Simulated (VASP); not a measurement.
# Si: relaxation of cell and atoms with LDA

Si:

```
CELL_PARAMETERS angstrom
0.00000 2.71550 2.71550
2.71550 0.00000 2.71550
2.71550 2.71550 0.00000
ATOMIC_POSITIONS crystal
Si 0.00000 0.00000 0.00000
Si 0.25000 0.25000 0.25000
```

| Item | Value |
| --- | --- |
| Program | VASP 6.6.1 |
| Task | relaxation of cell and atoms |
| Functional | LDA |
| Potentials or basis | VASP PAW LDA potentials, release 64 (Si) |
| Cutoff | 500 eV |
| k mesh | 10 × 10 × 10 |
| Occupations | gaussian, width 0.01 eV |
| Spin | no spin polarisation |
| Dipole correction | no |
| Further INCAR settings | ALGO = Normal; EDIFF = 1e-07; IBRION = 2; EDIFFG = -0.002; NSW = 80; ISIF = 3 |

* Relaxed volume: 19.71 Å³/atom
* Relaxed cell: a = 3.820 Å, b = 3.820 Å, c = 3.820 Å, α = 60.00°, β = 60.00°, γ = 60.00°
* Space group after relaxing (to 0.1 Å): Fd-3m (No. 227)
* Energy gained by relaxing: 1.4 meV/atom
* Ionic steps: 3
* Pressure after relaxing: 0.0 GPa
* Band gap on the k mesh: 0.45 eV (least direct gap 2.53 eV)

Step by step:
```
step  energy change (eV)  largest force (eV/Å)  pressure (GPa)  volume (Å³)
   1              0.0000                0.0000           -1.46        40.05
   2             -0.0014                0.0000            1.08        39.00
   3             -0.0029                0.0000            0.00        39.43
```

Final structure:
```
Si
1.0
     0.00000    2.70141    2.70141
     2.70141    0.00000    2.70141
     2.70141    2.70141    0.00000
Si
2
Direct
  0.00000 0.00000 0.00000
  0.25000 0.25000 0.25000
```

Levels at points of the mesh, in eV from the valence-band top:
| k point | band 2 | band 3 | band 4 | band 5 | band 6 | band 7 |
| --- | --- | --- | --- | --- | --- | --- |
| (0.00, 0.00, 0.00) | 0.00 | 0.00 | 0.00 | 2.53 | 2.53 | 2.53 |
| (0.50, 0.00, 0.00) | -7.06 | -1.21 | -1.21 | 1.48 | 3.29 | 3.29 |
| (0.50, 0.50, 0.00) | -7.86 | -2.89 | -2.89 | 0.57 | 0.57 | 10.11 |

It took 24 s on 1 thread of Intel Xeon 8481C, with other jobs on the host, peak memory 0.14 GiB.

A k mesh can miss the band edges.
